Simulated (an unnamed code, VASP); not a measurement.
## Tl5Ir: VASP beside the unnamed code

```
Tl Ir
1.0
     3.20633    0.00000    0.00000
    -1.60316    2.77676    0.00000
     0.00000    0.00000   17.87943
Tl Ir
5 1
Cartesian
  0.0000 1.8512 2.5617
  1.6032 0.9256 5.7507
  0.0000 1.8512 8.9397
  1.6032 0.9256 12.1287
  0.0000 1.8512 15.3177
  0.0000 0.0000 0.0000
```

Alike in both runs: task relaxation of cell and atoms; functional PBE; k mesh 6 × 6 × 1; occupations gaussian, width 0.1 eV; no spin polarisation.

|  | VASP | unnamed code |
| --- | --- | --- |
| version | VASP 6.6.1 | unnamed code |
| potentials or method | VASP PAW PBE potentials, release 64 (Tl_d, Ir) | scalar-relativistic, plane waves, PAW |
| plane-wave cutoff (eV) | 600 | 420 |
| valence electrons in the cell | 74 | 82 |

```tsv
	VASP	unnamed code	unnamed code less VASP
gap on the k mesh at the Fermi level, each at its own relaxed structure (eV)	none	none	-
relaxed volume (Å³/atom)	26.84	26.66	-0.188
relaxed length of the cell vector where the two differ most in proportion (Å)	16.121	16.048	-0.0725
```

A gap of «none» marks a metal or a gap that the smearing closes. VASP's potentials hold 74 valence electrons a cell and the unnamed code's 82, so a difference there can come from the potentials and not from the codes.

The k mesh is coarse, so the values compare programs but aren't converged. Spin-orbit coupling is off throughout.

Cost of the runs:

|  | VASP | unnamed code |
| --- | --- | --- |
| wall time | not given | 53 s |
| run on | 1 core | 1 thread |
| processor | virtual AMD Turin | Arm Neoverse N1 |
| launch command | `mpirun -np 1 vasp_std > vasp.out` | `dft run input.yaml --threads 1 --pin off --max-ram 2560MiB --backend cpu --events-out ev --progress --plain --runs-dir out` |

Each run was timed once on a host shared with other jobs, which can slow it. The unnamed code's time covers its whole relaxation, of 6 steps. The unnamed code was a development build.
